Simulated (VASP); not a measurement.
**H21ClO10: single point with PBE+D3(BJ)**

H21ClO10:

```xyz
32
Lattice="7.2817 0.0000 0.0000 0.0000 7.2817 0.0000 0.0000 0.0000 7.2817" Properties=species:S:1:pos:R:3 pbc="T T T"
O     3.3268    4.6071    3.4320
O     2.7505    1.1783    2.7289
O     1.5819    6.5522    1.1450
O     4.7518    2.3915    0.6965
O     6.5131    0.1835   -0.2497
O     3.6176    6.3926    6.4764
O     1.6755    3.3750    1.5192
O     1.5311    0.5233    5.2846
O     3.2418    3.8931    6.4822
O     6.3324    4.4524    1.8000
H     3.2118    5.5184    3.8076
H     2.7199    4.5337    2.6661
H     2.3644    2.0024    2.3055
H     2.1307    0.4477    2.3257
H     2.4388    6.4930    0.6931
H     1.3156    5.6702    1.4368
H     5.3980    1.7335    0.4278
H     4.1344    1.8295    1.3184
H     7.1417    0.3354   -0.9965
H     7.1282   -0.1764    0.3641
H     3.6077    5.3993    6.5720
H     4.5399    6.6897    6.5430
H     1.9408    3.4114    0.5739
H     0.6470    3.5085    1.5085
H     1.6693    0.7312    4.3480
H     2.1846   -0.0872    5.5460
H     3.9052    3.2775    6.9268
H     3.1970    3.6895    5.5305
H     5.5595    3.9628    1.3545
H     6.1131    4.3275    2.7465
H     4.7776    2.1787    3.9576
Cl    6.0105    2.3067    4.3147
```

```yaml
Program: VASP 6.6.1
Task: single point
Functional: PBE
Dispersion: D3(BJ)
Potentials_or_basis: VASP PAW PBE potentials, release 64 (O, H, Cl)
Cutoff: 520 eV
k_mesh: 1 × 1 × 1
Occupations: fermi-dirac, width 0.05 eV
Spin: no spin polarisation
```

- Pressure: -0.4 GPa
- Largest force: 2.966 eV/Å
- Band gap on the k mesh: 4.62 eV
- Dispersion energy per atom: -0.033 eV

Forces in eV/Å, atoms in the order of the input:
```
O    0.075  0.787  0.639
O   -1.047 -0.609 -0.934
O   -0.735  0.591  0.730
O   -2.045 -0.663  1.772
O   -1.196  0.940 -1.475
O   -0.290  0.485  0.235
O   -1.737  0.397 -0.157
O   -2.477  1.601 -0.312
O   -0.094 -0.445  0.277
O   -0.800 -0.627 -0.471
H    0.143 -0.785 -0.416
H   -0.099 -0.206  0.109
H   -0.113 -0.185  0.366
H    1.226  0.908  0.265
H    0.626 -0.171 -0.775
H   -0.016 -0.455 -0.010
H    1.152 -0.886 -0.699
H    0.974  1.141 -0.975
H   -0.165  0.225 -0.306
H    1.161 -0.911  1.702
H    0.052 -0.190 -0.240
H    0.434  0.139  0.094
H    0.185  0.065 -0.224
H    1.341 -0.027  0.266
H    0.364  0.188 -0.273
H    2.105 -1.553  0.817
H   -0.173 -0.075 -0.289
H   -0.004 -0.061 -0.158
H    1.180  0.396  0.529
H    0.069  0.060 -0.099
H   -0.089 -0.054 -0.077
Cl  -0.007 -0.020  0.088
```

Stress tensor (GPa, compression positive):
```
-1.38 -1.66  0.62
-1.66  0.16 -0.51
 0.62 -0.51 -0.06
```

Levels at points of the mesh, in eV from the valence-band top:
| k point | band 40 | band 41 | band 42 | band 43 | band 44 | band 45 | band 46 | band 47 | band 48 | band 49 |
| --- | --- | --- | --- | --- | --- | --- | --- | --- | --- | --- |
| (0.00, 0.00, 0.00) | -0.49 | -0.44 | -0.39 | -0.26 | 0.00 | 4.62 | 6.65 | 7.43 | 7.72 | 7.80 |

Wall time 48 s on 1 thread of Intel Xeon 8481C (shared host), peak memory 0.38 GiB.

Caveat: the k points lie up to 0.86 Å⁻¹ apart; the atoms stand as in a frame of molecular dynamics.
